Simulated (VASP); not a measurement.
# TaN (R3m) in VASP: further runs, part 2 of 2

VASP 6.6.1.

**3. Single point, PBE (atoms displaced along a vibrational mode)**

File INCAR:

```
ALGO = Normal
EDIFF = 1E-6
ENCUT = 600
GGA = PE
GGA_COMPAT = False
ISIF = 2
ISMEAR = 0
LASPH = True
LCHARG = False
LREAL = False
LWAVE = False
NBANDS = 15
NELM = 120
PREC = Accurate
SIGMA = 0.15
```

File KPOINTS:

```
k-points
0
Gamma
  24 24 24
```

File POSCAR:

```
TaN
1.0
    0.0000000000      2.2086347780      2.2086347780
    2.2086347780      0.0000000000      2.2086347780
    2.2086347780      2.2086347780      0.0000000000
Ta N
1 1
Direct
    0.4984823614      0.4984823614      0.4984823614
    0.0196054461      0.0196054461      0.0196054461
```

Potentials or basis: VASP PAW PBE potentials, release 64 (Ta_pv, N).

Command:

```console
> cat potpaw_PBE.64/Ta_pv/POTCAR potpaw_PBE.64/N/POTCAR > POTCAR
> mpirun -np 1 vasp_std > vasp.out
```

OUTCAR:

```text
EDIFF = 1E-6
   ENCUT = 600
   GGA = PE
   ISIF = 2
   ISMEAR = 0
   LASPH = True
   LREAL = False
   NELM = 120
   PREC = Accurate

 ion  position               nearest neighbor table
   1  0.498  0.498  0.498-   2 2.12   2 2.12   2 2.12   2 2.31   2 2.31   2 2.31
   2  0.020  0.020  0.020-   1 2.12   1 2.12   1 2.12   1 2.31   1 2.31   1 2.31

  LATTYP: Found a face centered cubic cell.
 ALAT       =     4.4172695560

  Lattice vectors:

 A1 = (   0.0000000000,   2.2086347780,   2.2086347780)
 A2 = (   2.2086347780,   0.0000000000,   2.2086347780)
 A3 = (   2.2086347780,   2.2086347780,   0.0000000000)

Analysis of symmetry for initial positions (statically):
=====================================================================
 Subroutine PRICEL returns:
 Original cell was already a primitive cell.

 Routine SETGRP: Setting up the symmetry group for a
 face centered cubic supercell.

 Subroutine GETGRP returns: Found  6 space group operations
 (whereof  6 operations were pure point group operations)
 out of a pool of 48 trial point group operations.

The static configuration has the point symmetry C_3v.

Analysis of symmetry for dynamics (positions and initial velocities):
=====================================================================
 Subroutine PRICEL returns:
 Original cell was already a primitive cell.

 Routine SETGRP: Setting up the symmetry group for a
 face centered cubic supercell.

 Subroutine GETGRP returns: Found  6 space group operations
 (whereof  6 operations were pure point group operations)
 out of a pool of 48 trial point group operations.

The dynamic configuration has the point symmetry C_3v.

 Subroutine INISYM returns: Found  6 space group operations
 (whereof  6 operations are pure point group operations),
 and found     1 'primitive' translations

----------------------------------------------------------------------------------------

                                     Primitive cell

  volume of cell :      21.5477

  direct lattice vectors                    reciprocal lattice vectors
     0.000000000  2.208634778  2.208634778    -0.226384192  0.226384192  0.226384192
     2.208634778  0.000000000  2.208634778     0.226384192 -0.226384192  0.226384192
     2.208634778  2.208634778  0.000000000     0.226384192  0.226384192 -0.226384192

  length of vectors
     3.123481257  3.123481257  3.123481257     0.392108923  0.392108923  0.392108923

  position of ions in fractional coordinates (direct lattice)
     0.498482361  0.498482361  0.498482361
     0.019605446  0.019605446  0.019605446

  ion indices of the primitive-cell ions
   primitive index   ion index
                 1           1
                 2           2

----------------------------------------------------------------------------------------

 KPOINTS: k-points

Automatic generation of k-mesh.
 Grid dimensions read from file:
 generate k-points for:   24   24   24

 Generating k-lattice:

  Cartesian coordinates                     Fractional coordinates (reciprocal lattice)
    -0.009432675  0.009432675  0.009432675     0.041666667  0.000000000  0.000000000
     0.009432675 -0.009432675  0.009432675     0.000000000  0.041666667  0.000000000
     0.009432675  0.009432675 -0.009432675     0.000000000  0.000000000  0.041666667

  Length of vectors
     0.016337872  0.016337872  0.016337872
[... 38 lines left out ...]
   total plane-waves  NPLWV =  21952
   dimension x,y,z NGX =    28 NGY =   28 NGZ =   28
   dimension x,y,z NGXF=    56 NGYF=   56 NGZF=   56
   ions per type =               1   1
   NGX,Y,Z   is equivalent  to a cutoff of  14.90, 14.90, 14.90 a.u.
   NGXF,Y,Z  is equivalent  to a cutoff of  29.81, 29.81, 29.81 a.u.
 SYSTEM =  unknown system
   PREC   = accura    normal or accurate (medium, high low for compatibility)
   ISTART =      0    job   : 0-new  1-cont  2-samecut
   ICHARG =      2    charge: 1-file 2-atom 10-const
   ISPIN  =      1    spin polarized calculation?
   LNONCOLLINEAR =      F non collinear calculations
   LSORBIT =      F    spin-orbit coupling
   LASPH  =      T    aspherical Exc in radial PAW
   ENCUT  =  600.0 eV  44.10 Ry    6.64 a.u.   6.24  6.24  6.24*2*pi/ulx,y,z
   NELM   =    120;   NELMIN=  2; NELMDL= -5     # of ELM steps
   EDIFF  = 0.1E-05   stopping-criterion for ELM
   LREAL  =      F    real-space projection
   EDIFFG = 0.1E-04   stopping-criterion for IOM
   NSW    =      0    number of steps for IOM
   IBRION =     -1    ionic relax: 0-MD 1-quasi-New 2-CG
   NFREE  =      0    steps in history (QN), initial steepest desc. (CG)
   ISIF   =      2    stress and relaxation
   ISYM   =      2    0-nonsym 1-usesym 2-fastsym
   POTIM  = 0.5000    time-step for ionic-motion
   TEBEG  =    0.0;   TEEND  =   0.0 temperature during run
   PSTRESS=    0.0 pullay stress
   NELECT =      16.0000    total number of electrons
   NUPDOWN=      -1.0000    fix difference up-down
   EMIN   =  10.00;   EMAX   =-10.00  energy-range for DOS
   EFERMI =   0.00;   METHOD = LEGACY
   ISMEAR =     0;   SIGMA  =   0.15  broadening in eV -4-tet -1-fermi 0-gaus
   EFERMI_NEDOS =   21; number of points for ismear=-14 and -15
   IALGO  =     38    algorithm
   IMIX   =      4    mixing-type and parameters
     AMIX     =   0.40;   BMIX     =  1.00
     AMIX_MAG =   1.60;   BMIX_MAG =  1.00
  volume/ion in A,a.u.               =      10.77        72.71
  Fermi-wavevector in a.u.,A,eV,Ry     =   1.482453  2.801430 29.901072  2.197667
  Thomas-Fermi vector in A             =   2.596237
   LORBIT       =      0    0 simple, 1 ext, 2 COOP (PROOUT), +10 PAW based schemes
   GGA     = PE    functional components
   LHFCALC =     F    Hartree Fock is set to
   AEXX    =    0.0000 exact exchange contribution
   IVDW    =     0    specifies the selected vdW correction
   LEPSILON=     F    determine dielectric tensor
   LRPA    =     F    only Hartree local field effects (RPA)
 non-spin polarized calculation
 Gauss-broadening in eV      SIGMA  =   0.15
  energy-cutoff  :      600.00
  volume of cell :       21.55
 maximum number of plane-waves:       745
 NGX is ok and might be reduce to    28

 number of electron      15.9999999 magnetization

 Free energy of the ion-electron system (eV)
  ---------------------------------------------------
  ext. energy  EPLUGINS =         0.00000000
  ---------------------------------------------------
  free energy    TOTEN  =       -21.73525612 eV

  energy without entropy =      -21.72600454  energy(sigma->0) =      -21.73063033

 E-fermi :   9.3193     XC(G=0): -13.3516

 val. band max:        9.3155774129   @ k =   0.2917   0.1250   0.0417
 cond. band min:       9.3206668268   @ k =   0.1250   0.5000  -0.1250
 fundamental gap:      0.0050894139
 Fermi energy:         9.3193499889

 k-point     1 :       0.0000    0.0000    0.0000
  band No.  band energies     occupation
      1     -26.3718      2.00000
      2     -26.3718      2.00000
      3     -26.3701      2.00000
      4      -9.3623      2.00000
      5       4.9604      2.00000
      6       5.1198      2.00000
      7       5.1198      2.00000
      8       7.5231      2.00000
      9       7.5231      2.00000
     10       8.1551      2.00000
     11       9.8875      0.00000
     12       9.8875      0.00000
     13      10.7328      0.00000
     14      18.7224      0.00000
[... 401 lines left out ...]
      2     -26.4542      2.00000
      3     -26.4498      2.00000
      4      -6.4635      2.00000
      5      -0.8510      2.00000
      6       1.9289      2.00000
      7       2.0540      2.00000
      8      11.0144      0.00000
      9      11.1864      0.00000
     10      11.4546      0.00000
     11      12.8941      0.00000
     12      16.5749      0.00000
     13      16.8220      0.00000
     14      20.6631      0.00000
     15      21.8093      0.00000

 [... further k-points ...]

------------------------ aborting loop because EDIFF is reached ----------------------------------------

  FORCE on cell =-STRESS in cart. coord.  units (eV):
  Direction    XX          YY          ZZ          XY          YZ          ZX
  --------------------------------------------------------------------------------------
  -------------------------------------------------------------------------------------
  Total        0.6438898      0.6438898      0.6438898     -0.1581507     -0.1581507     -0.1581507
  in kB       47.8762835     47.8762835     47.8762835    -11.7592622    -11.7592622    -11.7592622
  external PRESSURE =      47.8762835 kB  Pullay stress =       0.0000000 kB

 VOLUME and BASIS-vectors are now :
 -----------------------------------------------------------------------------
  energy-cutoff  :      600.00
  volume of cell :       21.55
      direct lattice vectors                 reciprocal lattice vectors
     0.000000000  2.208634778  2.208634778    -0.226384192  0.226384192  0.226384192
     2.208634778  0.000000000  2.208634778     0.226384192 -0.226384192  0.226384192
     2.208634778  2.208634778  0.000000000     0.226384192  0.226384192 -0.226384192

 POSITION                                       TOTAL-FORCE (eV/Angst)
 -----------------------------------------------------------------------------------
      2.20193      2.20193      2.20193         0.748753      0.748753      0.748753
      0.08660      0.08660      0.08660        -0.748753     -0.748753     -0.748753
 -----------------------------------------------------------------------------------
    total drift:                                0.000008      0.000008      0.000008

  FREE ENERGIE OF THE ION-ELECTRON SYSTEM (eV)
  ---------------------------------------------------
  free  energy   TOTEN  =       -21.7352561212 eV

  energy  without entropy=      -21.7260045425  energy(sigma->0) =      -21.73063033
```

OSZICAR:

```text
N       E                     dE             d eps       ncg     rms          rms(c)
DAV:   1     0.990218368729E+02    0.99022E+02   -0.94663E+03 39414   0.127E+03
DAV:   2    -0.216866284064E+02   -0.12071E+03   -0.11385E+03 48812   0.329E+02
DAV:   3    -0.247573330245E+02   -0.30707E+01   -0.30462E+01 44416   0.504E+01
DAV:   4    -0.247701963434E+02   -0.12863E-01   -0.12858E-01 51344   0.345E+00
DAV:   5    -0.247702853165E+02   -0.88973E-04   -0.88970E-04 45203   0.261E-01    0.240E+01
DAV:   6    -0.218203234045E+02    0.29500E+01   -0.55302E+00 50417   0.273E+01    0.982E+00
DAV:   7    -0.217691505547E+02    0.51173E-01   -0.63543E-01 41805   0.646E+00    0.689E+00
DAV:   8    -0.217433506093E+02    0.25800E-01   -0.15159E-01 49939   0.338E+00    0.171E+00
DAV:   9    -0.217353293636E+02    0.80212E-02   -0.22579E-02 44521   0.127E+00    0.299E-01
DAV:  10    -0.217353203430E+02    0.90206E-05   -0.16265E-03 47433   0.441E-01    0.643E-02
DAV:  11    -0.217352569431E+02    0.63400E-04   -0.11835E-04 45915   0.134E-01    0.214E-02
DAV:  12    -0.217352565078E+02    0.43527E-06   -0.10518E-05 47818   0.316E-02    0.346E-03
DAV:  13    -0.217352561212E+02    0.38660E-06   -0.24761E-07 29460   0.448E-03
   1 F= -.21735256E+02 E0= -.21730630E+02  d E =-.925158E-02
```

Wall time 5.2 min (1 thread of Oxide Virtual Turin-like, shared host); peak memory 0.58 GiB.

What came out:

```
Free energy            : -21.7353 eV
Pressure               : 4.8 GPa
Largest force          : 1.297 eV/Å
Band gap on the k mesh : zero (bands 8 and 9 overlap by 3.79 eV)
```

Forces on the atoms (eV/Å):
```
Ta   0.749  0.749  0.749
N   -0.749 -0.749 -0.749
```

Stress tensor (GPa, compression positive):
```
 4.79 -1.18 -1.18
-1.18  4.79 -1.18
-1.18 -1.18  4.79
```

Levels at points of the mesh, in eV from the Fermi level:
```
           k point  band 6  band 7  band 8  band 9  band 10  band 11
(0.00, 0.00, 0.00)   -4.20   -4.20   -1.80   -1.80    -1.16     0.57
(0.50, 0.00, 0.00)   -7.39   -7.27    1.70    1.87     2.14     3.57
(0.50, 0.50, 0.50)   -7.49   -7.49    1.99    1.99     1.99     4.08
(0.50, 0.50, 0.00)   -5.98   -4.64   -3.77    2.31     3.55     3.56
```

Caveat: the cell differs from its parent crystal (atoms displaced along a vibrational mode); the cell stands under pressure; spin-orbit coupling is left out, which moves the levels of the heavy elements; forces of over 1 eV/Å act on the atoms, so gaps and moduli don't describe the material at rest.

**4. Single point, PBE (atoms displaced along a vibrational mode)**

File INCAR:

```
PREC = Accurate ; ENCUT = 600
EDIFF = 1E-6 ; ISMEAR = 0
SIGMA = 0.15 ; LREAL = F
LASPH = T ; NELM = 120
ALGO = Normal ; ISIF = 2
LWAVE = F ; LCHARG = F
GGA = PE ; NBANDS = 15
GGA_COMPAT = F
```

File KPOINTS:

```
Automatic mesh
0
Gamma
  24 24 24
```

File POSCAR:

```
TaN
1.0
    0.0000000000      2.2086347780      2.2086347780
    2.2086347780      0.0000000000      2.2086347780
    2.2086347780      2.2086347780      0.0000000000
Ta N
1 1
Direct
    0.4982294217      0.4982294217      0.4982294217
    0.0228730205      0.0228730205      0.0228730205
```

Command:

```console
> cat potpaw_PBE.64/Ta_pv/POTCAR potpaw_PBE.64/N/POTCAR > POTCAR
> mpirun -np 1 vasp_std > vasp.out
```

Wall time 5.8 min (1 thread of Oxide Virtual Turin-like, shared host); peak memory 0.58 GiB.

Results (log left out):

```yaml
Free_energy: -21.6967 eV
Pressure: 6.3 GPa
Largest_force: 1.566 eV/Å
Band_gap_on_the_k_mesh: zero (bands 8 and 9 overlap by 3.73 eV)
```

Forces in eV/Å, atoms in the order of the input:
```
Ta   0.904  0.904  0.904
N   -0.904 -0.904 -0.904
```

Stress tensor (GPa, compression positive):
```
 6.26 -1.52 -1.52
-1.52  6.26 -1.52
-1.52 -1.52  6.26
```

Levels at points of the mesh, in eV from the Fermi level:
```csv
k point,band 6,band 7,band 8,band 9,band 10,band 11
"(0.00, 0.00, 0.00)",-4.32,-4.32,-1.73,-1.73,-0.92,0.74
"(0.50, 0.00, 0.00)",-7.36,-7.19,1.62,1.86,2.21,3.51
"(0.50, 0.50, 0.50)",-7.50,-7.50,2.00,2.04,2.04,4.18
"(0.50, 0.50, 0.00)",-6.10,-4.66,-3.57,2.39,3.58,3.58
```

Caveat: the cell differs from its parent crystal (atoms displaced along a vibrational mode); the cell stands under pressure; spin-orbit coupling is left out, which moves the levels of the heavy elements; forces of over 1 eV/Å act on the atoms, so gaps and moduli don't describe the material at rest.

**5. Overview**

| cell | gap on the mesh (eV) | pressure (GPa) | largest force (eV/Å) |
| --- | --- | --- | --- |
| as given, atomic positions A | none | 8.0 | 1.85 |
| as given, atomic positions B | none | 4.8 | 1.30 |
| as given, atomic positions C | none | 6.3 | 1.57 |

Alike in all rows: task single point; level PBE; potentials or basis VASP PAW PBE potentials, release 64 (Ta_pv, N); no spin polarisation; k mesh 24 × 24 × 24; cutoff (eV) 600; smearing gaussian 0.15 eV.

Caveats: the cell stands under pressure; spin-orbit coupling is left out, which moves the levels of the heavy elements; forces of over 1 eV/Å act on the atoms, so gaps and moduli don't describe the material at rest.

Total energies depend on the potentials used, so only differences within one code and one set of settings carry meaning.
